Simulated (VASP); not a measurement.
Input of a VASP 6.6.1 run:

Contents of POSCAR:

```
Pt
1.0
    2.7329693145      0.0000000000      0.0000000000
   -1.3664846573      2.3668208541      0.0000000000
    0.0000000000      0.0000000000      4.6223926652
Pt
2
Direct
    0.6666666667      0.3333333333      0.7500000000
    0.3333333333      0.6666666667      0.2500000000
```

File INCAR.step1:

```
SYSTEM = Pt
PREC = Accurate ; ENCUT = 520
ISMEAR = 0 ; SIGMA = 0.15
LREAL = .False. ; LASPH = .True.
NELM = 100 ; NBANDS = 17
GGA = PE ; ALGO = Normal
EDIFF = 1E-4 ; LWAVE = .True.
LCHARG = .False.
```

INCAR.step2

```
SYSTEM = Pt
PREC = Accurate ; ENCUT = 520
EDIFF = 1E-6 ; ISMEAR = 0
SIGMA = 0.15 ; LREAL = .False.
LASPH = .True. ; NELM = 100
ALGO = Normal ; ISIF = 2
LWAVE = .False. ; LCHARG = .False.
METAGGA = R2SCAN ; LMIXTAU = .True.
NBANDS = 17 ; ISTART = 1
```

File KPOINTS:

```
Automatic mesh
0
Gamma
  24 24 12
  0 0 0
```

Potentials or basis: VASP PAW PBE potentials, release 64 (Pt).

Run with:

```bash
$ cat potpaw_PBE.64/Pt/POTCAR > POTCAR
$ cp INCAR.step1 INCAR
$ mpirun -np 1 vasp_std > vasp.out
$ cp INCAR.step2 INCAR
$ mpirun -np 1 vasp_std > vasp.out
```

(1) What does it give for the band gap on the k mesh?

(2) Estimate the pressure.

Results:

(1) zero (bands 10 and 11 overlap by 1.45 eV).

(2) 9.1 GPa.

Caveat: the cell differs from its parent crystal (strain +0.000 along x and y, -0.030 along z); the cell stands under pressure; the PAW data sets were made with another functional, which shifts forces and pressure a little; spin-orbit coupling is left out, which moves the levels of the heavy elements.

Time and hardware: the r2SCAN single point behind this (2 atoms in its input) took 13 min of wall time on one MPI rank of Intel Xeon 8259CL. The host was shared with other jobs, which can slow a run.
